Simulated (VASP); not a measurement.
Runs of VASP 6.6.1 on AlGaN2. The structure is that of space group P-4m2 (No. 115), or close to it. The cells are those of the table. 

```tsv
task	potentials or basis	cell	cutoff (eV)	smearing	second run	gap on the mesh (eV)	pressure (GPa)	largest force (eV/Å)
single point	VASP PAW LDA potentials, release 64 (Al, Ga_d, N_h)	a = 3.091, b = 3.091, c = 4.350 Å, 4 atoms	910	gaussian 0.02 eV	hard_potentials	3.24	(b)	0.03
single point	VASP PAW LDA potentials, release 64 (Al, Ga_d, N)	a = 3.240, b = 3.240, c = 4.173 Å, 4 atoms	520	gaussian 0.02 eV	-	2.83	(a)	0.03
single point	VASP PAW LDA potentials, release 64 (Al, Ga_d, N_h)	a = 3.115, b = 3.115, c = 4.297 Å, 4 atoms	910	gaussian 0.02 eV	hard_potentials	3.24	5.0	0.03
single point	VASP PAW LDA potentials, release 64 (Al, Ga_d, N)	a = 3.178, b = 3.178, c = 4.282 Å, 4 atoms	520	gaussian 0.02 eV	-	2.99	-2.6	0.03
single point	VASP PAW LDA potentials, release 64 (Al, Ga_d, N)	a = 3.302, b = 3.302, c = 4.056 Å, 4 atoms	520	gaussian 0.02 eV	-	2.62	-8.2	0.02
relaxation of cell and atoms	VASP PAW LDA potentials, release 64 (Al, Ga_d, N)	relaxed to 2 GPa from a = 3.095, b = 3.095, c = 4.356 Å, 4 atoms	600	gaussian 0.02 eV	-	3.11	2.0	-
single point	VASP PAW LDA potentials, release 64 (Al, Ga_d, N)	a = 3.070, b = 3.070, c = 4.318 Å, 4 atoms	520	gaussian 0.02 eV	-	3.26	(c)	0.04
single point	VASP PAW LDA potentials, release 64 (Al, Ga_d, N)	a = 3.115, b = 3.115, c = 4.384 Å, 4 atoms	520	gaussian 0.02 eV	-	3.07	0.9	0.03
single point	VASP PAW LDA potentials, release 64 (Al, Ga_d, N)	a = 3.178, b = 3.178, c = 4.332 Å, 4 atoms	520	gaussian 0.02 eV	-	2.90	-4.7	0.07
relaxation of cell and atoms	VASP PAW LDA potentials, release 64 (Al, Ga_d, N)	relaxed from a = 3.141, b = 3.141, c = 4.424 Å, 4 atoms	600	gaussian 0.02 eV	-	3.04	0.1	-
single point	VASP PAW LDA potentials, release 64 (Al, Ga_d, N)	a = 3.302, b = 3.139, c = 4.206 Å, 4 atoms	520	gaussian 0.02 eV	-	2.70	-4.5	0.04
single point	VASP PAW LDA potentials, release 64 (Al, Ga_d, N)	a = 3.115, b = 3.115, c = 4.384 Å, 4 atoms	520	gaussian 0.05 eV	-	3.07	0.9	0.03
```

Alike in all rows: level LDA; no spin polarisation; k mesh 8 × 8 × 6.

**Question.** Estimate the missing entries.

**Answer.** (a) -5.6; (b) 5.8; (c) 11.1.

Caveats: the cutoff is under 1.25 times the usual one of these potentials, so pressure, stress and relaxed cells hold a basis-set (Pulay) error (some runs); the cell is relaxed towards a set pressure, so the enthalpy falls and the energy may rise (some runs).

A k mesh can miss the band edges, and the runs leave out spin-orbit coupling on Ga.

Wall times with 4 atoms in the input: LDA single point (10 runs), 14 to 73 s each; LDA cell relaxation (2 runs), 78 s to 2.2 min each. They ran on one MPI rank of various AMD EPYC and Intel Xeon processors. Launch command: `mpirun -np 1 vasp_std > vasp.out`. The times give a sense of scale, and aren't a controlled comparison. The hosts were shared with other jobs.
